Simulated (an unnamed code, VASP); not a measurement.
## One calculation of Na2Sb, two programs

```
CELL_PARAMETERS angstrom
-3.55954 3.55954 2.96893
3.55954 -3.55954 2.96893
3.55954 3.55954 -2.96893
ATOMIC_POSITIONS crystal
Na 0.71960 0.49518 0.77558
Na 0.71960 0.94402 0.22442
Na 0.69402 0.96960 0.72442
Na 0.24518 0.96960 0.27558
Sb 0.12500 0.62500 0.50000
Sb 0.37500 0.37500 0.00000
```

Alike in both runs: task relaxation of cell and atoms; functional PBE; k mesh 4 × 4 × 4; occupations gaussian, width 0.1 eV; no spin polarisation.

|  | VASP | unnamed code |
| --- | --- | --- |
| version | VASP 6.6.1 | unnamed code |
| potentials or method | VASP PAW PBE potentials, release 64 (Na_pv, Sb), cutoff 600 eV | scalar-relativistic, plane waves, PAW |
| valence electrons in the cell | 38 | 66 |

The unnamed code gave:

| Property | Result |
| --- | --- |
| gap on the k mesh at the Fermi level, each at its own relaxed structure (eV) | none |
| relaxed volume (Å³/atom) | 35.67 |
| relaxed length of the cell vector where the two differ most in proportion (Å) | 6.913 |

Q: What did VASP give for the same quantities?

A: gap on the k mesh at the Fermi level, each at its own relaxed structure (eV): none; relaxed volume (Å³/atom): 35.70; relaxed length of the cell vector where the two differ most in proportion (Å): 7.808.

A gap of «none» marks a metal or a gap that the smearing closes. One of these differences is far larger than is usual between the two programs; its cause wasn't traced. VASP's potentials hold 38 valence electrons a cell and the unnamed code's 66, so a difference there can come from the potentials and not from the codes.

Spin-orbit coupling is off throughout. Noted on VASP's run: the volume moved by over 15 %.

Run times:

- unnamed code: 66 s of wall time on 1 thread of an Intel Xeon 6975P-C (Granite Rapids), started by `dft run input.yaml --threads 1 --pin off --max-ram 2560MiB --backend cpu --events-out ev --progress --plain --runs-dir out`.

Each run was timed once on a host shared with other jobs, which can slow it. The unnamed code's time covers its whole relaxation, of 17 steps. The unnamed code was a development build. These times show the scale of the cost.
